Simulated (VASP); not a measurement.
Here is a VASP 6.6.1 calculation.

Contents of INCAR:

```
SYSTEM = ZnRe
ALGO = Normal
EDIFF = 1E-7
EDIFFG = -0.01
ENCUT = 600
GGA = CA
GGA_COMPAT = .FALSE.
IBRION = 2
ISIF = 8
ISMEAR = 0
LASPH = .TRUE.
LCHARG = .FALSE.
LREAL = .FALSE.
LWAVE = .FALSE.
NELM = 120
NELMIN = 4
NSW = 60
PREC = Accurate
SIGMA = 0.05
```

Contents of KPOINTS:

```
k-points
0
G
  5 5 5
  0 0 0
```

Contents of POSCAR:

```
ZnRe
1.0
    3.9150000000      0.0000000000      0.0000000000
    0.0000000000      3.9150000000      0.0000000000
    0.0000000000      0.0000000000      3.9150000000
Zn Re
2 2
Direct
    0.0000000000      0.0000000000      0.0000000000
    0.0000000000      0.5000000000      0.5000000000
    0.5000000000      0.0000000000      0.5000000000
    0.5000000000      0.5000000000      0.0000000000
```

Potentials or basis: VASP PAW LDA potentials, release 64 (Zn, Re).

Run with:

```console
$ cat potpaw_LDA.64/Zn/POTCAR potpaw_LDA.64/Re/POTCAR > POTCAR
$ mpirun -np 1 vasp_std > vasp.out
```

Task: Estimate the relaxed volume.

Result: 13.70 Å³/atom.

Task: Predict the relaxed cell.

Result: a = 3.798 Å, b = 3.798 Å, c = 3.798 Å, α = 90.00°, β = 90.00°, γ = 90.00°.

Task: What does it give for the space group after relaxing (to 0.1 Å)?

Result: P4/mmm (No. 123).

Stress tensor (GPa, compression positive):
```
 6.61  0.00  0.00
 0.00 -3.28  0.00
 0.00  0.00 -3.28
```

Time and hardware: the LDA cell relaxation behind this (4 atoms in its input) needed 1.8 min (wall time) on one MPI rank of Intel Xeon 8481C. The host was shared, so the time is rough.
